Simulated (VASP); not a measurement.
A run of VASP 6.6.1:

File INCAR:

```
SYSTEM = AgPtC2N2
PREC = Accurate
ENCUT = 600
EDIFF = 1E-6
ISMEAR = 0
SIGMA = 0.1
LREAL = .False.
LASPH = .True.
NELM = 120
ALGO = Normal
ISIF = 2
LWAVE = .False.
LCHARG = .False.
GGA = PE
NBANDS = 28
GGA_COMPAT = .False.
```

Contents of KPOINTS:

```
regular mesh
0
Gamma
  6 4 4
  0 0 0
```

POSCAR

```
AgPtC2N2
1.0
    3.0798470215      0.1131289032      0.0151679031
   -0.2303822189      5.5243740298     -0.0644530980
   -1.4503402304     -2.7679201414      5.1502326446
Ag Pt C N
1 1 2 2
Direct
    0.0000000000      0.0000000000      0.0000000000
    0.5000000000      0.5000000000      0.0000000000
    0.8027866369      0.8024667389      0.6048781374
    0.1972133631      0.1975332611      0.3951218626
    0.6892430426      0.6890219894      0.3780881958
    0.3107569574      0.3109780106      0.6219118042
```

Potentials or basis: VASP PAW PBE potentials, release 64 (Ag, Pt, C, N).

The run is started by

```console
$ cat potpaw_PBE.64/Ag/POTCAR potpaw_PBE.64/Pt/POTCAR potpaw_PBE.64/C/POTCAR potpaw_PBE.64/N/POTCAR > POTCAR
$ mpirun -np 1 vasp_std > vasp.out
```

Hardware: 1 thread of Oxide Virtual Turin-like Processor (shared host).

**Question.** How long does it take, and how much memory?

**Answer.** It took 4.1 min on 1 thread of Oxide Virtual Turin-like Processor (shared host), peak memory 0.32 GiB. Counts: scf iterations 15, k points 52.
